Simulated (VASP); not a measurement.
# Ga2O3 (C2/m) in VASP: single point with r2SCAN

Aim: the single point of Ga2O3 with r2SCAN.

Everything below comes from runs of VASP 6.6.1. Logs are shortened: lines on timing, memory, paths and dates and some standing lists are left out, and cuts for length are marked.

## Step 1: The cell of the first run

The structure is monoclinic, space group C2/m (No. 12). Conventional cell: a = 12.377 Å, b = 3.070 Å, c = 5.866 Å, α = 90.00°, β = 103.81°, γ = 90.00°. Ga (site symmetry m) has 6 O at 1.96 to 2.10 Å within 2.6 Å. Ga (site symmetry m) has 4 O at 1.85 to 1.89 Å within 2.5 Å. O (site symmetry m) has 3 Ga at 1.85 to 1.96 Å within 2.5 Å. Within 2.5 Å of O (site symmetry m) lie 4 Ga at 1.89 to 2.10 Å. Within 2.5 Å of O (site symmetry m) lie 3 Ga at 1.85 to 1.96 Å.

## Step 2: Single point, r2SCAN (strain +1.0%)

POSCAR reads:

```
Ga2O3
1.0
    6.1886874205     -1.5347535364     -0.0026395075
    6.1886874205      1.5347535364     -0.0026395075
   -1.3974750767      0.0000000000      5.6974944046
Ga O
4 6
Direct
    0.3417735345      0.3417735345      0.6851837706
    0.6582264655      0.6582264655      0.3148162294
    0.9100694945      0.9100694945      0.2053899602
    0.0899305055      0.0899305055      0.7946100398
    0.5042418605      0.5042418605      0.7424255380
    0.4957581395      0.4957581395      0.2575744620
    0.8259100745      0.8259100745      0.4341953349
    0.1740899255      0.1740899255      0.5658046651
    0.1611544130      0.1611544130      0.1096782980
    0.8388455870      0.8388455870      0.8903217020
```

INCAR.step1 reads:

```
PREC     = Accurate       # precision mode
ENCUT    = 520            # plane-wave cutoff, eV
ISMEAR   = 0              # smearing method
SIGMA    = 0.01           # smearing width, eV
LREAL    = False          # projectors in reciprocal space
LASPH    = True           # aspherical terms in the spheres
NELM     = 60             # most SCF steps
NBANDS   = 55             # bands
GGA      = PE             # functional
ALGO     = Normal         # electronic algorithm
EDIFF    = 1E-4           # SCF threshold, eV
LWAVE    = True           # write WAVECAR
LCHARG   = False          # write CHGCAR
```

INCAR.step2 reads:

```
PREC     = Accurate       # precision mode
ENCUT    = 520            # plane-wave cutoff, eV
EDIFF    = 1E-7           # SCF threshold, eV
ISMEAR   = 0              # smearing method
SIGMA    = 0.01           # smearing width, eV
LREAL    = False          # projectors in reciprocal space
LASPH    = True           # aspherical terms in the spheres
NELM     = 60             # most SCF steps
ALGO     = Normal         # electronic algorithm
ISIF     = 2              # what is computed and relaxed
LWAVE    = False          # write WAVECAR
LCHARG   = False          # write CHGCAR
METAGGA  = R2SCAN         # meta-GGA
LMIXTAU  = True         
NBANDS   = 55             # bands
ISTART   = 1
```

KPOINTS reads:

```
Automatic mesh
0
Gamma
  8 8 4
```

Potentials or basis: VASP PAW PBE potentials, release 64 (Ga_d, O).

On the command line:

```bash
> cat potpaw_PBE.64/Ga_d/POTCAR potpaw_PBE.64/O/POTCAR > POTCAR
> cp INCAR.step1 INCAR
> mpirun -np 1 vasp_std > vasp.out
> cp INCAR.step2 INCAR
> mpirun -np 1 vasp_std > vasp.out
```

OUTCAR:

```text
PREC = Accurate
   ENCUT = 520
   EDIFF = 1E-7
   ISMEAR = 0
   LREAL = False
   LASPH = True
   NELM = 60
   ISIF = 2
   METAGGA = R2SCAN
   ISTART = 1

 ion  position               nearest neighbor table
   1  0.342  0.342  0.685-  10 1.96  10 1.96   5 1.96   8 2.03   7 2.10   7 2.10
   2  0.658  0.658  0.315-   9 1.96   9 1.96   6 1.96   7 2.03   8 2.10   8 2.10
   3  0.910  0.910  0.205-  10 1.85   6 1.85   6 1.85   7 1.89
   4  0.090  0.090  0.795-   9 1.85   5 1.85   5 1.85   8 1.89
   5  0.504  0.504  0.742-   4 1.85   4 1.85   1 1.96
   6  0.496  0.496  0.258-   3 1.85   3 1.85   2 1.96
   7  0.826  0.826  0.434-   3 1.89   2 2.03   1 2.10   1 2.10
   8  0.174  0.174  0.566-   4 1.89   1 2.03   2 2.10   2 2.10
   9  0.161  0.161  0.110-   4 1.85   2 1.96   2 1.96
  10  0.839  0.839  0.890-   3 1.85   1 1.96   1 1.96

  LATTYP: Found a base centered monoclinic cell.
 ALAT       =    12.3773759668
 B/A-ratio  =     0.2479933615
 C/A-ratio  =     0.4739596675
 COS(beta)  =    -0.2386319463

  Lattice vectors:

 A1 = (   6.1886874205,  -1.5347535364,  -0.0026395075)
 A2 = (   6.1886874205,   1.5347535364,  -0.0026395075)
 A3 = (  -1.3974750767,   0.0000000000,   5.6974944046)

Analysis of symmetry for initial positions (statically):
=====================================================================
 Subroutine PRICEL returns:
 Original cell was already a primitive cell.

 Routine SETGRP: Setting up the symmetry group for a
 base centered monoclinic supercell.

 Subroutine GETGRP returns: Found  4 space group operations
 (whereof  4 operations were pure point group operations)
 out of a pool of  4 trial point group operations.

The static configuration has the point symmetry C_2h.

Analysis of symmetry for dynamics (positions and initial velocities):
=====================================================================
 Subroutine PRICEL returns:
 Original cell was already a primitive cell.

 Routine SETGRP: Setting up the symmetry group for a
 base centered monoclinic supercell.

 Subroutine GETGRP returns: Found  4 space group operations
 (whereof  4 operations were pure point group operations)
 out of a pool of  4 trial point group operations.

The dynamic configuration has the point symmetry C_2h.

 Subroutine INISYM returns: Found  4 space group operations
 (whereof  4 operations are pure point group operations),
[... 118 lines left out ...]
   ISIF   =      2    stress and relaxation
   ISYM   =      2    0-nonsym 1-usesym 2-fastsym
   POTIM  = 0.5000    time-step for ionic-motion
   TEBEG  =    0.0;   TEEND  =   0.0 temperature during run
   PSTRESS=    0.0 pullay stress
   NELECT =      88.0000    total number of electrons
   NUPDOWN=      -1.0000    fix difference up-down
   EMIN   =  10.00;   EMAX   =-10.00  energy-range for DOS
   EFERMI =   0.00;   METHOD = LEGACY
   ISMEAR =     0;   SIGMA  =   0.01  broadening in eV -4-tet -1-fermi 0-gaus
   EFERMI_NEDOS =   21; number of points for ismear=-14 and -15
   IALGO  =     38    algorithm
   IMIX   =      4    mixing-type and parameters
     AMIX     =   0.40;   BMIX     =  1.00
     AMIX_MAG =   1.60;   BMIX_MAG =  1.00
  volume/ion in A,a.u.               =      10.82        73.03
  Fermi-wavevector in a.u.,A,eV,Ry     =   1.528037  2.887571 31.768198  2.334897
  Thomas-Fermi vector in A             =   2.635851
   LORBIT       =      0    0 simple, 1 ext, 2 COOP (PROOUT), +10 PAW based schemes
   METAGGA = R2SCAN    functional components
   LHFCALC =     F    Hartree Fock is set to
   AEXX    =    0.0000 exact exchange contribution
   IVDW    =     0    specifies the selected vdW correction
   LEPSILON=     F    determine dielectric tensor
   LRPA    =     F    only Hartree local field effects (RPA)
 non-spin polarized calculation
 Gauss-broadening in eV      SIGMA  =   0.01
  energy-cutoff  :      520.00
  volume of cell :      108.22
 maximum number of plane-waves:      2934
   NGX = 23   NGY = 23   NGZ = 21

 number of electron      87.9999994 magnetization

 Free energy of the ion-electron system (eV)
  ---------------------------------------------------
  ext. energy  EPLUGINS =         0.00000000
  ---------------------------------------------------
  free energy    TOTEN  =      -102.42168796 eV

  energy without entropy =     -102.42168796  energy(sigma->0) =     -102.42168796

 E-fermi :   3.1520     XC(G=0): -12.3273

 val. band max:        3.1051381679   @ k =   0.5000   0.3750   0.5000
 cond. band min:       5.8775204180   @ k =   0.0000   0.0000   0.0000
 fundamental gap:      2.7723822501
 Fermi energy:         3.1519699590

 k-point     1 :       0.0000    0.0000    0.0000
  band No.  band energies     occupation
      1     -16.5137      2.00000
      2     -15.4553      2.00000
      3     -15.4173      2.00000
      4     -15.2927      2.00000
      5     -14.8697      2.00000
      6     -14.8484      2.00000
[... 1381 lines left out ...]
     54      14.5744      0.00000
     55      15.8494      0.00000

 [... further k-points ...]

------------------------ aborting loop because EDIFF is reached ----------------------------------------

  FORCE on cell =-STRESS in cart. coord.  units (eV):
  Direction    XX          YY          ZZ          XY          YZ          ZX
  --------------------------------------------------------------------------------------
  -------------------------------------------------------------------------------------
  Total       -2.2007188     -2.3297536     -2.5700218      0.0000000      0.0000000      0.0108311
  in kB      -32.5813803    -34.4917249    -38.0488667      0.0000000      0.0000000      0.1603534
  external PRESSURE =     -35.0406573 kB  Pullay stress =       0.0000000 kB

 VOLUME and BASIS-vectors are now :
 -----------------------------------------------------------------------------
  energy-cutoff  :      520.00
  volume of cell :      108.22
      direct lattice vectors                 reciprocal lattice vectors
     6.188687420 -1.534753536 -0.002639507     0.080801029 -0.325785208  0.019818786
     6.188687420  1.534753536 -0.002639507     0.080801029  0.325785208  0.019818786
    -1.397475077  0.000000000  5.697494405     0.000074866  0.000000000  0.175534112

 POSITION                                       TOTAL-FORCE (eV/Angst)
 -----------------------------------------------------------------------------------
      3.27273      0.00000      3.90203         0.010922      0.000000     -0.066632
      7.70717      0.00000      1.79019        -0.010922      0.000000      0.066632
     10.97724      0.00000      1.16540        -0.029044      0.000000      0.003320
      0.00266      0.00000      4.52681         0.029044      0.000000     -0.003320
      5.20367      0.00000      4.22730        -0.076389      0.000000     -0.028856
      5.77623      0.00000      1.46491         0.076389      0.000000      0.028856
      9.61582      0.00000      2.46947        -0.029990      0.000000      0.052812
      1.36408      0.00000      3.22275         0.029990      0.000000     -0.052812
      1.84140      0.00000      0.62404         0.054354      0.000000      0.034031
      9.13850      0.00000      5.06817        -0.054354      0.000000     -0.034031
 -----------------------------------------------------------------------------------
    total drift:                                0.000000      0.000000     -0.000000

  FREE ENERGIE OF THE ION-ELECTRON SYSTEM (eV)
  ---------------------------------------------------
  free  energy   TOTEN  =      -102.4216879557 eV

  energy  without entropy=     -102.4216879557  energy(sigma->0) =     -102.42168796
```

Run time: 42 min. Hardware: 1 thread of Intel Xeon Platinum 8488C (Sapphire Rapids), shared host; peak memory 0.57 GiB.

Results:

```yaml
Free_energy: -102.4217 eV
Pressure: -3.5 GPa
Largest_force: 0.082 eV/Å
Band_gap_on_the_k_mesh: 2.77 eV (least direct gap 2.79 eV)
```

Forces in eV/Å, atoms in the order of the input:
```
Ga   0.011  0.000 -0.067
Ga  -0.011  0.000  0.067
Ga  -0.029  0.000  0.003
Ga   0.029  0.000 -0.003
O   -0.076  0.000 -0.029
O    0.076  0.000  0.029
O   -0.030  0.000  0.053
O    0.030  0.000 -0.053
O    0.054  0.000  0.034
O   -0.054  0.000 -0.034
```

Caveat: the cell differs from its parent crystal (strain +1.0%); the cell stands under tension; the PAW data sets were made with another functional, which shifts forces and pressure a little.
